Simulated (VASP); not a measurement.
# CdTe (Imm2) in VASP: single point with PBE

Aim: the single point of CdTe with PBE.

All numbers are computed with VASP 6.6.1; they aren't measurements. Logs are shortened: lines on timing, memory, paths and dates and some standing lists are left out, and cuts for length are marked.

## Step 1: The cell of the first run

The structure is orthorhombic, space group Imm2 (No. 44). The conventional cell has a = 4.680 Å, b = 4.680 Å, c = 6.619 Å, α = 90.00°, β = 90.00°, γ = 90.00°. Within 3.7 Å of Cd (site symmetry mm2) lie 4 Te at 2.80 to 2.94 Å. Te (site symmetry mm2) has 4 Cd at 2.80 to 2.94 Å within 3.7 Å.

## Step 2: Single point, PBE, non-collinear spin, zero start, spin-orbit coupling (atom 2 (Te) moved 0.12 Å along y)

Input file INCAR:

```
ALGO = Normal
EDIFF = 1E-7
ENCUT = 520
GGA = PE
GGA_COMPAT = F
ISIF = 2
ISMEAR = 0
LASPH = T
LCHARG = F
LNONCOLLINEAR = T
LORBIT = 11
LORBMOM = T
LREAL = F
LSORBIT = T
LWAVE = F
MAGMOM = 0 0 0 0 0 0
NBANDS = 30
NELM = 150
PREC = Accurate
SIGMA = 0.05
```

Input file KPOINTS:

```
k-points
0
Gamma
  10 10 10
```

Input file POSCAR:

```
CdTe
1.0
    0.0000000000      3.3094743502      3.3094743502
    3.3094743502      0.0000000000      3.3094743502
    3.3094743502      3.3094743502      0.0000000000
Cd Te
1 1
Direct
    0.0000000000      0.0000000000      0.0000000000
    0.2681297673      0.2318702327      0.2681297673
```

Potentials or basis: VASP PAW PBE potentials, release 64 (Cd, Te).

Command:

```
$ cat potpaw_PBE.64/Cd/POTCAR potpaw_PBE.64/Te/POTCAR > POTCAR
$ mpirun -np 1 vasp_ncl > vasp.out
```

OUTCAR:

```text
EDIFF = 1E-7
   ENCUT = 520
   GGA = PE
   ISIF = 2
   ISMEAR = 0
   LASPH = T
   LNONCOLLINEAR = T
   LORBIT = 11
   LREAL = F
   LSORBIT = T
   NELM = 150
   PREC = Accurate

 ion  position               nearest neighbor table
   1  0.000  0.000  0.000-   2 2.80   2 2.80   2 2.94   2 2.94
   2  0.268  0.232  0.268-   1 2.80   1 2.80   1 2.94   1 2.94

  LATTYP: Found a face centered cubic cell.
 ALAT       =     6.6189487004

  Lattice vectors:

 A1 = (   0.0000000000,   3.3094743502,   3.3094743502)
 A2 = (   3.3094743502,   0.0000000000,   3.3094743502)
 A3 = (   3.3094743502,   3.3094743502,   0.0000000000)

Analysis of symmetry for initial positions (statically):
=====================================================================
 Subroutine PRICEL returns:
 Original cell was already a primitive cell.

 Routine SETGRP: Setting up the symmetry group for a
 face centered cubic supercell.

 Subroutine GETGRP returns: Found  4 space group operations
 (whereof  4 operations were pure point group operations)
 out of a pool of 48 trial point group operations.

The static configuration has the point symmetry C_2v.

Analysis of symmetry for dynamics (positions and initial velocities):
=====================================================================
 Subroutine PRICEL returns:
 Original cell was already a primitive cell.

 Routine SETGRP: Setting up the symmetry group for a
 face centered cubic supercell.

 Subroutine GETGRP returns: Found  4 space group operations
 (whereof  4 operations were pure point group operations)
 out of a pool of 48 trial point group operations.

The dynamic configuration has the point symmetry C_2v.

Analysis of structural, dynamic, and magnetic symmetry:
=====================================================================
 Subroutine PRICEL returns:
 Original cell was already a primitive cell.

 Routine SETGRP: Setting up the symmetry group for a
 face centered cubic supercell.

 Subroutine GETGRP returns: Found  4 space group operations
 (whereof  4 operations were pure point group operations)
 out of a pool of 48 trial point group operations.

The overall configuration has the point symmetry C_2v.

 Subroutine INISYM returns: Found  4 space group operations
 (whereof  4 operations are pure point group operations),
 and found     1 'primitive' translations

[... 971 lines left out ...]
 -----------------------------------------------------------------------------------
    total drift:                                0.000000      0.000032      0.000000

  FREE ENERGIE OF THE ION-ELECTRON SYSTEM (eV)
  ---------------------------------------------------
  free  energy   TOTEN  =        -4.9132803461 eV

  energy  without entropy=       -4.9132803258  energy(sigma->0) =       -4.91328034

 orbital moment (x)

 # of ion     p       d       tot
 ----------------------------------------
  1         0.000   0.000   0.000
  2         0.000   0.000   0.000
 ----------------------------------------
            0.000   0.000   0.000

 orbital moment (y)

 # of ion     p       d       tot
 ----------------------------------------
  1        -0.000   0.000   0.000
  2        -0.000   0.000  -0.000
 ----------------------------------------
           -0.000   0.000   0.000

 orbital moment (z)

 # of ion     p       d       tot
 ----------------------------------------
  1         0.000   0.000   0.000
  2         0.000   0.000   0.000
 ----------------------------------------
            0.000   0.000   0.000

 Spin-Orbit-Coupling matrix elements

 Ion:    1  E_soc:     -0.0594077
 l=   1
     0.0000000    -0.0029580    -0.0029580
    -0.0029580     0.0000000    -0.0029960
    -0.0029580    -0.0029960     0.0000000
 l=   2
     0.0000000    -0.0013837     0.0000000    -0.0013827    -0.0055483
    -0.0013837     0.0000000    -0.0041619    -0.0013827    -0.0013864
     0.0000000    -0.0041619     0.0000000    -0.0041596     0.0000000
    -0.0013827    -0.0013827    -0.0041596     0.0000000    -0.0013865
    -0.0055483    -0.0013864     0.0000000    -0.0013865     0.0000000
 l=   3
     0.0000000     0.0000000     0.0000000     0.0000000     0.0000000     0.0000000     0.0000000
     0.0000000     0.0000000     0.0000000     0.0000000     0.0000000     0.0000000     0.0000000
     0.0000000     0.0000000     0.0000000     0.0000000     0.0000000     0.0000000     0.0000000
     0.0000000     0.0000000     0.0000000     0.0000000     0.0000000     0.0000000     0.0000000
     0.0000000     0.0000000     0.0000000     0.0000000     0.0000000     0.0000000     0.0000000
     0.0000000     0.0000000     0.0000000     0.0000000     0.0000000     0.0000000     0.0000000
     0.0000000     0.0000000     0.0000000     0.0000000     0.0000000     0.0000000     0.0000000

 Ion:    2  E_soc:     -0.1986046
 l=   1
     0.0000000    -0.0330435    -0.0330435
    -0.0330435     0.0000000    -0.0330197
    -0.0330435    -0.0330197     0.0000000
 l=   2
     0.0000000    -0.0000268     0.0000000    -0.0000273    -0.0000378
    -0.0000268     0.0000000    -0.0000283    -0.0000273    -0.0000095
     0.0000000    -0.0000283     0.0000000    -0.0000289     0.0000000
    -0.0000273    -0.0000273    -0.0000289     0.0000000    -0.0000096
    -0.0000378    -0.0000095     0.0000000    -0.0000096     0.0000000
 l=   3
     0.0000000     0.0000000     0.0000000     0.0000000     0.0000000     0.0000000     0.0000000
     0.0000000     0.0000000     0.0000000     0.0000000     0.0000000     0.0000000     0.0000000
     0.0000000     0.0000000     0.0000000     0.0000000     0.0000000     0.0000000     0.0000000
     0.0000000     0.0000000     0.0000000     0.0000000     0.0000000     0.0000000     0.0000000
     0.0000000     0.0000000     0.0000000     0.0000000     0.0000000     0.0000000     0.0000000
     0.0000000     0.0000000     0.0000000     0.0000000     0.0000000     0.0000000     0.0000000
     0.0000000     0.0000000     0.0000000     0.0000000     0.0000000     0.0000000     0.0000000

 total charge

# of ion       s       p       d       tot
------------------------------------------
    1        0.466   0.285   9.532  10.283
    2        1.354   2.033   0.018   3.405
--------------------------------------------------
tot          1.820   2.317   9.550  13.688

 magnetization (x)

# of ion       s       p       d       tot
------------------------------------------
    1        0.000   0.000   0.000   0.000
    2       -0.000   0.000   0.000  -0.000
--------------------------------------------------
tot          0.000   0.000   0.000   0.000

 magnetization (y)

# of ion       s       p       d       tot
------------------------------------------
    1        0.000   0.000   0.000   0.000
    2        0.000   0.000   0.000   0.000
--------------------------------------------------
tot          0.000   0.000   0.000   0.000

 magnetization (z)

# of ion       s       p       d       tot
------------------------------------------
    1        0.000   0.000   0.000   0.000
    2        0.000   0.000   0.000   0.000
--------------------------------------------------
tot          0.000   0.000   0.000   0.000
```

Run time: 31 min. Hardware: 1 thread of Oxide Virtual Turin-like, shared host; peak memory 1 GiB.

Results:

- Free energy: -4.9133 eV
- Pressure: 0.3 GPa
- Largest force: 0.451 eV/Å
- Net moment: 0.00 μB per cell
- Valence electrons inside the program's atomic spheres: Cd 10.28; Te 3.40

Forces on the atoms (eV/Å):
```
Cd   0.000  0.451  0.000
Te   0.000 -0.451  0.000
```

Stress tensor (GPa, compression positive):
```
 0.38  0.00 -1.26
 0.00  0.21  0.00
-1.26  0.00  0.38
```

Moments on the atoms (μB; x, y, z):
```
Cd  0.00 0.00 0.00
Te  0.00 0.00 0.00
```

Caveat: the cell differs from its parent crystal (atom 2 (Te) moved 0.12 Å along y).
